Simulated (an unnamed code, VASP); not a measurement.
**La: VASP beside the unnamed code**

The input INCAR:

```
SYSTEM = La
ALGO = Normal
EDIFF = 1E-8
ENCUT = 520
GGA = CA
ISIF = 2
ISMEAR = -1
LASPH = .True.
LCHARG = .False.
LEFG = .True.
LREAL = .False.
LWAVE = .False.
NBANDS = 18
NELM = 100
PREC = Accurate
SIGMA = 0.05
```

KPOINTS

```
k-points
0
Gamma
  11 11 6
  0 0 0
```

Contents of POSCAR:

```
La
1.0
    3.7500020507      0.0000000000      0.0000000000
   -1.8750010253      3.2475970401      0.0000000000
    0.0000000000      0.0000000000      6.1307000000
La
2
Direct
    0.3333333333      0.6666666667      0.2500000000
    0.6666666667      0.3333333333      0.7500000000
```

Input for the unnamed code:

```yaml
crystal:
  lattice:
    - [3.7500020507, 0.0, 0.0]
    - [-1.8750010253, 3.2475970401, 0.0]
    - [0.0, 0.0, 6.1307]
  atoms:
    - { symbol: La, position: [0.3333333333, 0.6666666667, 0.25] }
    - { symbol: La, position: [0.6666666667, 0.3333333333, 0.75] }
kpoints:
  mp_grid: { grid: [11, 11, 6] }
scf:
  occupations: { method: fermi_dirac, width: 0.05 }
hamiltonian:
  xc: lda
  pseudopotentials: { kind: paw }
output:
  forces: true
  stress: true
  eigenvalues: true
  efg: { contact_densities: true }
```

Change from the starting cell: zz strain of +1 %, PAW files.

Alike in both runs: task electric field gradients; functional LDA; k mesh 11 × 11 × 6; occupations fermi-dirac, width 0.05 eV; no spin polarisation.

|  | VASP | unnamed code |
| --- | --- | --- |
| version | VASP 6.6.1 | unnamed code |
| potentials or method | VASP PAW LDA potentials, release 64 (La) | PAW with the unnamed code's default frozen-core files, scalar-relativistic |
| plane-wave cutoff (eV) | 520 | 420 |
| valence electrons in the cell | 22 | 22 |

VASP gave:

* pressure (GPa): -3.3
* traceless stress, the component that is largest in VASP (GPa): -0.23
* size of Vzz on the site where it differs most (V/Å²): 2.2

Task: Which values does the unnamed code return?

Result: Pressure (GPa): -3.2; traceless stress, the component that is largest in VASP (GPa): -0.23; size of Vzz on the site where it differs most (V/Å²): 1.3.

LDA's correlation is that of Perdew and Zunger in VASP and of Perdew and Wang (1992) in the unnamed code.

Spin-orbit coupling is off throughout.

Time and hardware:

|  | VASP | unnamed code |
| --- | --- | --- |
| wall time | not given | 3.6 s |
| run on | 1 core | 1 thread |
| processor | Intel Xeon Platinum 8488C (Sapphire Rapids) | Intel Xeon 6975P-C (Granite Rapids) |
| launch command | `mpirun -np 1 vasp_std > vasp.out` | `dft run input.yaml --threads 1 --pin off --max-ram 3072MiB --backend cpu --events-out ev --progress --plain --runs-dir out` |

Each time is that of a single run on a host shared with other jobs, which can slow it. A run may also have computed things that aren't shown. The unnamed code was a development build. These times show the scale of the cost.
